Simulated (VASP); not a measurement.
# MgSe (f.bd3) (F-43m) in VASP: further runs, part 2 of 2

VASP 6.6.1. The steps go on from the part before.

**3. Single point, PBEsol+D3(BJ)**

This run uses another cell than the first one, of 25.31 Å³/atom, 0.961 times its volume.

INCAR

```
SYSTEM = MgSe
ALGO = Normal ; EDIFF = 1E-6
ENCUT = 600 ; GGA = PS
GGA_COMPAT = .FALSE. ; ISIF = 2
ISMEAR = 0 ; IVDW = 12
LASPH = .TRUE. ; LCHARG = .FALSE.
LREAL = .FALSE. ; LWAVE = .FALSE.
NBANDS = 11 ; NELM = 120
PREC = Accurate ; SIGMA = 0.02
```

KPOINTS

```
k-points
0
G
  8 8 8
  0 0 0
```

POSCAR

```
MgSe
1.0
    0.0000000000      2.9360813243      2.9360813243
    2.9360813243      0.0000000000      2.9360813243
    2.9360813243      2.9360813243      0.0000000000
Mg Se
1 1
Direct
    0.0000000000      0.0000000000      0.0000000000
    0.2500000000      0.2500000000      0.2500000000
```

Potentials or basis: VASP PAW PBE potentials, release 64 (Mg, Se).

Command:

```bash
> cat potpaw_PBE.64/Mg/POTCAR potpaw_PBE.64/Se/POTCAR > POTCAR
> mpirun -np 1 vasp_std > vasp.out
```

OUTCAR:

```text
SYSTEM = MgSe
   EDIFF = 1E-6
   ENCUT = 600
   GGA = PS
   ISIF = 2
   ISMEAR = 0
   IVDW = 12
   LASPH = .TRUE.
   LREAL = .FALSE.
   NELM = 120
   PREC = Accurate
 IVDW          = 12

 ion  position               nearest neighbor table
   1  0.000  0.000  0.000-   2 2.54   2 2.54   2 2.54   2 2.54
   2  0.250  0.250  0.250-   1 2.54   1 2.54   1 2.54   1 2.54

  LATTYP: Found a face centered cubic cell.
 ALAT       =     5.8721626486

  Lattice vectors:

 A1 = (   0.0000000000,   2.9360813243,   2.9360813243)
 A2 = (   2.9360813243,   0.0000000000,   2.9360813243)
 A3 = (   2.9360813243,   2.9360813243,   0.0000000000)

Analysis of symmetry for initial positions (statically):
=====================================================================
 Subroutine PRICEL returns:
 Original cell was already a primitive cell.

 Routine SETGRP: Setting up the symmetry group for a
 face centered cubic supercell.

 Subroutine GETGRP returns: Found 24 space group operations
 (whereof 24 operations were pure point group operations)
 out of a pool of 48 trial point group operations.

[... 172 lines left out ...]
      1     -10.9422      2.00000
      2       0.8064      2.00000
      3       0.8064      2.00000
      4       0.8064      2.00000
      5       3.4698      0.00000
      6       7.9582      0.00000
      7       7.9582      0.00000
      8       7.9582      0.00000
      9      11.1471      0.00000
     10      11.1471      0.00000
     11      12.5990      0.00000
[... 309 lines left out ...]
 k-point    24 :      -0.3750    0.2500    0.1250
  band No.  band energies     occupation
      1     -10.2279      2.00000
      2      -2.2250      2.00000
      3      -0.6660      2.00000
      4       0.0569      2.00000
      5       6.2214      0.00000
      6       6.6037      0.00000
      7       8.9885      0.00000
      8       9.1925      0.00000
      9      11.1757      0.00000
     10      12.7837      0.00000
     11      14.4125      0.00000

 [... further k-points ...]

------------------------ aborting loop because EDIFF is reached ----------------------------------------

 Edisp (eV)   -0.53204

 E8    (eV) :    -0.3454

  FORCE on cell =-STRESS in cart. coord.  units (eV):
  Direction    XX          YY          ZZ          XY          YZ          ZX
  --------------------------------------------------------------------------------------
  -------------------------------------------------------------------------------------
  Total       0.00989     0.00989     0.00989     0.00000     0.00000     0.00000
  in kB       0.31290     0.31290     0.31290     0.00000     0.00000     0.00000
  external pressure =        0.31 kB  Pullay stress =        0.00 kB

 VOLUME and BASIS-vectors are now :
 -----------------------------------------------------------------------------
  energy-cutoff  :      600.00
  volume of cell :       50.62
      direct lattice vectors                 reciprocal lattice vectors
     0.000000000  2.936081324  2.936081324    -0.170295011  0.170295011  0.170295011
     2.936081324  0.000000000  2.936081324     0.170295011 -0.170295011  0.170295011
     2.936081324  2.936081324  0.000000000     0.170295011  0.170295011 -0.170295011

 POSITION                                       TOTAL-FORCE (eV/Angst)
 -----------------------------------------------------------------------------------
      0.00000      0.00000      0.00000         0.000000      0.000000      0.000000
      1.46804      1.46804      1.46804        -0.000000     -0.000000     -0.000000
 -----------------------------------------------------------------------------------
    total drift:                                0.000000      0.000000      0.000000

  FREE ENERGIE OF THE ION-ELECTRON SYSTEM (eV)
  ---------------------------------------------------
  free  energy   TOTEN  =        -8.5293509773 eV

  energy  without entropy=       -8.5293509773  energy(sigma->0) =       -8.52935098
```

OSZICAR:

```text
N       E                     dE             d eps       ncg     rms          rms(c)
DAV:   1     0.257862537383E+02    0.25786E+02   -0.34947E+03   638   0.630E+02
DAV:   2    -0.646367496969E+01   -0.32250E+02   -0.31129E+02   754   0.964E+01
DAV:   3    -0.834216082575E+01   -0.18785E+01   -0.18759E+01   783   0.259E+01
DAV:   4    -0.835445820658E+01   -0.12297E-01   -0.12297E-01   755   0.252E+00
DAV:   5    -0.835455037024E+01   -0.92164E-04   -0.92162E-04   756   0.212E-01    0.297E+00
DAV:   6    -0.803909872362E+01    0.31545E+00   -0.62427E-01   698   0.279E+00    0.178E+00
DAV:   7    -0.799625441779E+01    0.42844E-01   -0.23692E-01   740   0.183E+00    0.966E-01
DAV:   8    -0.799751063393E+01   -0.12562E-02   -0.96763E-03   701   0.503E-01    0.334E-01
DAV:   9    -0.799727562789E+01    0.23501E-03   -0.51113E-04   755   0.107E-01    0.164E-01
DAV:  10    -0.799731109874E+01   -0.35471E-04   -0.28974E-04   698   0.704E-02    0.180E-02
DAV:  11    -0.799731178652E+01   -0.68778E-06   -0.22380E-05   749   0.190E-02    0.165E-02
DAV:  12    -0.799731232789E+01   -0.54137E-06   -0.91104E-07   740   0.498E-03
   1 F= -.85293510E+01 E0= -.85293510E+01  d E =-.147222E-14
```

stdout:

```text
POSCAR found type information on POSCAR MgSe
 POSCAR found :  2 types and       2 ions
 scaLAPACK will be used
 -----------------------------------------------------------------------------
|                                                                             |
|                                                                             |
|     You enforced a specific xc type in the INCAR file but a different       |
|     I HOPE YOU KNOW WHAT YOU ARE DOING!                                     |
|                                                                             |
 -----------------------------------------------------------------------------

 LDA part: xc-table for (Slater+PW92), standard interpolation
 POSCAR, INCAR and KPOINTS ok, starting setup
 FFT: planning ... GRIDC
 FFT: planning ... GRID_SOFT
 FFT: planning ... GRID
 WAVECAR not read
 entering main loop
```

Run time: 16 s. Hardware: 1 thread of Intel Xeon Platinum 8559C (Emerald Rapids), shared host; peak memory 0.21 GiB.

Results:

```
Free energy                : -8.5294 eV
Pressure                   : 0.0 GPa
Band gap on the k mesh     : 2.66 eV, direct
Dispersion energy per atom : -0.266 eV
```

Caveat: the PAW data sets were made with another functional, which shifts forces and pressure a little.

**4. Single point, PBEsol+D3(BJ)**

This run uses another cell than the first one, of 25.31 Å³/atom, 0.961 times its volume.

INCAR

```
  ALGO = Normal
  EDIFF = 1E-6
  ENCUT = 600
  GGA = PS
  GGA_COMPAT = False
  ISIF = 2
  ISMEAR = 0
  IVDW = 12
  LASPH = True
  LCHARG = True
  LELF = True
  LREAL = False
  LVHAR = True
  LWAVE = False
  NBANDS = 11
  NELM = 120
  PREC = Accurate
  SIGMA = 0.02
```

KPOINTS

```
k-points
0
Gamma
  8 8 8
```

POSCAR is that of step 3.

Potentials or basis: VASP PAW PBE potentials, release 64 (Mg, Se).

Command:

```bash
> cat potpaw_PBE.64/Mg/POTCAR potpaw_PBE.64/Se/POTCAR > POTCAR
> mpirun -np 1 vasp_std > vasp.out
```

OUTCAR:

```text
EDIFF = 1E-6
   ENCUT = 600
   GGA = PS
   ISIF = 2
   ISMEAR = 0
   IVDW = 12
   LASPH = True
   LREAL = False
   NELM = 120
   PREC = Accurate
 IVDW          = 12

 ion  position               nearest neighbor table
   1  0.000  0.000  0.000-   2 2.54   2 2.54   2 2.54   2 2.54
   2  0.250  0.250  0.250-   1 2.54   1 2.54   1 2.54   1 2.54

  LATTYP: Found a face centered cubic cell.
 ALAT       =     5.8721626486

  Lattice vectors:

 A1 = (   0.0000000000,   2.9360813243,   2.9360813243)
 A2 = (   2.9360813243,   0.0000000000,   2.9360813243)
 A3 = (   2.9360813243,   2.9360813243,   0.0000000000)

Analysis of symmetry for initial positions (statically):
=====================================================================
 Subroutine PRICEL returns:
 Original cell was already a primitive cell.

 Routine SETGRP: Setting up the symmetry group for a
 face centered cubic supercell.

 Subroutine GETGRP returns: Found 24 space group operations
 (whereof 24 operations were pure point group operations)
 out of a pool of 48 trial point group operations.

The static configuration has the point symmetry T_d .

Analysis of symmetry for dynamics (positions and initial velocities):
=====================================================================
 Subroutine PRICEL returns:
 Original cell was already a primitive cell.

 Routine SETGRP: Setting up the symmetry group for a
 face centered cubic supercell.

 Subroutine GETGRP returns: Found 24 space group operations
 (whereof 24 operations were pure point group operations)
 out of a pool of 48 trial point group operations.

The dynamic configuration has the point symmetry T_d .

 Subroutine INISYM returns: Found 24 space group operations
 (whereof 24 operations are pure point group operations),
 and found     1 'primitive' translations

----------------------------------------------------------------------------------------

                                     Primitive cell

  volume of cell :      50.6214
[... 117 lines left out ...]
   IVDW    =    12    specifies the selected vdW correction
   LEPSILON=     F    determine dielectric tensor
   LRPA    =     F    only Hartree local field effects (RPA)
 non-spin polarized calculation
 Gauss-broadening in eV      SIGMA  =   0.02
  energy-cutoff  :      600.00
  volume of cell :       50.62
 maximum number of plane-waves:      1708
 NGX is ok and might be reduce to    36
   NGX = 17   NGY = 17   NGZ = 17

 number of electron       8.0000000 magnetization

 Free energy of the ion-electron system (eV)
  ---------------------------------------------------
  ext. energy  EPLUGINS =         0.00000000
  ---------------------------------------------------
  free energy    TOTEN  =        -7.99731233 eV

  energy without entropy =       -7.99731233  energy(sigma->0) =       -7.99731233

 E-fermi :   0.9054     XC(G=0):  -8.4986

 val. band max:        0.8063742940   @ k =   0.0000   0.0000   0.0000
 cond. band min:       3.4698004918   @ k =   0.0000   0.0000   0.0000
 fundamental gap:      2.6634261978
 Fermi energy:         0.9054255580

 k-point     1 :       0.0000    0.0000    0.0000
  band No.  band energies     occupation
      1     -10.9422      2.00000
      2       0.8064      2.00000
      3       0.8064      2.00000
      4       0.8064      2.00000
      5       3.4698      0.00000
      6       7.9582      0.00000
      7       7.9582      0.00000
      8       7.9582      0.00000
      9      11.1471      0.00000
     10      11.1471      0.00000
     11      12.5990      0.00000
[... 309 lines left out ...]
 k-point    24 :      -0.3750    0.2500    0.1250
  band No.  band energies     occupation
      1     -10.2279      2.00000
      2      -2.2250      2.00000
      3      -0.6660      2.00000
      4       0.0569      2.00000
      5       6.2214      0.00000
      6       6.6037      0.00000
      7       8.9885      0.00000
      8       9.1925      0.00000
      9      11.1757      0.00000
     10      12.7837      0.00000
     11      14.4125      0.00000

 [... further k-points ...]

------------------------ aborting loop because EDIFF is reached ----------------------------------------

 Edisp (eV)   -0.53204

 E8    (eV) :    -0.3454

  FORCE on cell =-STRESS in cart. coord.  units (eV):
  Direction    XX          YY          ZZ          XY          YZ          ZX
  --------------------------------------------------------------------------------------
  -------------------------------------------------------------------------------------
  Total       0.00989     0.00989     0.00989     0.00000     0.00000     0.00000
  in kB       0.31290     0.31290     0.31290     0.00000     0.00000     0.00000
  external pressure =        0.31 kB  Pullay stress =        0.00 kB

 VOLUME and BASIS-vectors are now :
 -----------------------------------------------------------------------------
  energy-cutoff  :      600.00
  volume of cell :       50.62
      direct lattice vectors                 reciprocal lattice vectors
     0.000000000  2.936081324  2.936081324    -0.170295011  0.170295011  0.170295011
     2.936081324  0.000000000  2.936081324     0.170295011 -0.170295011  0.170295011
     2.936081324  2.936081324  0.000000000     0.170295011  0.170295011 -0.170295011

 POSITION                                       TOTAL-FORCE (eV/Angst)
 -----------------------------------------------------------------------------------
      0.00000      0.00000      0.00000         0.000000      0.000000      0.000000
      1.46804      1.46804      1.46804        -0.000000     -0.000000     -0.000000
 -----------------------------------------------------------------------------------
    total drift:                                0.000000      0.000000      0.000000

  FREE ENERGIE OF THE ION-ELECTRON SYSTEM (eV)
  ---------------------------------------------------
  free  energy   TOTEN  =        -8.5293509773 eV

  energy  without entropy=       -8.5293509773  energy(sigma->0) =       -8.52935098
```

OSZICAR:

```text
N       E                     dE             d eps       ncg     rms          rms(c)
DAV:   1     0.257862537383E+02    0.25786E+02   -0.34947E+03   638   0.630E+02
DAV:   2    -0.646367496969E+01   -0.32250E+02   -0.31129E+02   754   0.964E+01
DAV:   3    -0.834216082575E+01   -0.18785E+01   -0.18759E+01   783   0.259E+01
DAV:   4    -0.835445820658E+01   -0.12297E-01   -0.12297E-01   755   0.252E+00
DAV:   5    -0.835455037024E+01   -0.92164E-04   -0.92162E-04   756   0.212E-01    0.297E+00
DAV:   6    -0.803909872362E+01    0.31545E+00   -0.62427E-01   698   0.279E+00    0.178E+00
DAV:   7    -0.799625441779E+01    0.42844E-01   -0.23692E-01   740   0.183E+00    0.966E-01
DAV:   8    -0.799751063393E+01   -0.12562E-02   -0.96763E-03   701   0.503E-01    0.334E-01
DAV:   9    -0.799727562789E+01    0.23501E-03   -0.51113E-04   755   0.107E-01    0.164E-01
DAV:  10    -0.799731109874E+01   -0.35471E-04   -0.28974E-04   698   0.704E-02    0.180E-02
DAV:  11    -0.799731178652E+01   -0.68778E-06   -0.22380E-05   749   0.190E-02    0.165E-02
DAV:  12    -0.799731232789E+01   -0.54137E-06   -0.91104E-07   740   0.498E-03
   1 F= -.85293510E+01 E0= -.85293510E+01  d E =-.147222E-14
```

Run time: 16 s. Hardware: 1 thread of Intel Xeon Platinum 8559C (Emerald Rapids), shared host; peak memory 0.21 GiB.

What came out:

```
Free energy                : -8.5294 eV
Pressure                   : 0.0 GPa
Band gap on the k mesh     : 2.66 eV, direct
Dispersion energy per atom : -0.266 eV
```

Caveat: the PAW data sets were made with another functional, which shifts forces and pressure a little.
